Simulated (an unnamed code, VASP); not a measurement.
## One calculation of InP, two programs

POSCAR

```
InP
1.0
    0.0000000000      2.9537876348      2.9833255112
    2.9537876348      0.0000000000      2.9833255112
    2.9537876348      2.9537876348      0.0000000000
In P
1 1
Direct
    0.0000000000      0.0000000000      0.0000000000
    0.2500000000      0.2500000000      0.2500000000
```

The input INCAR.step1:

```
ALGO = Normal
EDIFF = 1E-4
ENCUT = 520
GGA = PE
GGA_COMPAT = F
ISMEAR = -1
LASPH = T
LCHARG = F
LREAL = F
LSORBIT = T
LWAVE = T
MAGMOM = 0 0 0 0 0 0
NBANDS = 30
NELM = 150
PREC = Accurate
SIGMA = 0.02
```

File INCAR.step2:

```
ALGO = Normal
EDIFF = 1E-7
ENCUT = 520
GGA_COMPAT = F
ISIF = 2
ISMEAR = -1
ISTART = 1
LASPH = T
LCHARG = F
LMIXTAU = T
LORBIT = 11
LORBMOM = T
LREAL = F
LSORBIT = T
LWAVE = F
MAGMOM = 0 0 0 0 0 0
METAGGA = R2SCAN
NBANDS = 30
NELM = 150
PREC = Accurate
SIGMA = 0.02
```

The input KPOINTS:

```
k-points
0
Gamma
  8 8 8
```

Input for the unnamed code:

```yaml
crystal:
  lattice:
    - [0.0, 2.9537876348, 2.9833255112]
    - [2.9537876348, 0.0, 2.9833255112]
    - [2.9537876348, 2.9537876348, 0.0]
  atoms:
    - { symbol: In, position: [0.0, 0.0, 0.0] }
    - { symbol: P, position: [0.25, 0.25, 0.25] }
kpoints:
  mp_grid: { grid: [8, 8, 8] }
  band_path:
    path:
      - [0.0, 0.0, 0.0]
      - [-0.5, -0.5, 0.0]
      - [-0.375, -0.375, 0.25]
      - [-0.375, 0.0, 0.375]
      - [0.0, 0.0, 0.5]
      - [-0.5, -0.25, 0.25]
    npoints: 1
hamiltonian:
  xc: r2scan
scf:
  occupations: { method: fermi_dirac, width: 0.02 }
  n_extra_bands: 8
magnetization:
  noncollinear: true
  spin_orbit: true
output:
  forces: true
  stress: true
  eigenvalues: true
```

Change from the starting cell: uniaxial_z strain +1.0%.

Alike in both runs: task single point; functional r2SCAN; k mesh 8 × 8 × 8; occupations fermi-dirac, width 0.02 eV; non-collinear spin, spin-orbit coupling.

|  | VASP | unnamed code |
| --- | --- | --- |
| version | VASP 6.6.1 | unnamed code |
| potentials or method | VASP PAW PBE potentials, release 64 (In_d, P) | plane waves, PAW |
| plane-wave cutoff (eV) | 520 | 500 |
| valence electrons in the cell | 18 | 18 |

```tsv
	VASP	unnamed code	unnamed code less VASP
pressure (GPa)	-0.8	-0.8	+0.09
traceless stress, the component that is largest in VASP (GPa)	-0.31	-0.30	+0.002
```

VASP's potentials were made for PBE, not for r2SCAN.

How long it took:

|  | unnamed code | VASP |
| --- | --- | --- |
| wall time | 3.6 s | not given |
| run on | 2 threads | 1 core |
| processor | AMD EPYC 7R13 (Zen 3) | virtual AMD Turin |
| GPUs | 1 NVIDIA H100 GPU | none |
| launch command | not recorded | `mpirun -np 1 vasp_ncl > vasp.out` |

Each time is that of a single run on a host shared with other jobs, which can slow it. A time includes anything else that the run computed. The unnamed code was a development build.
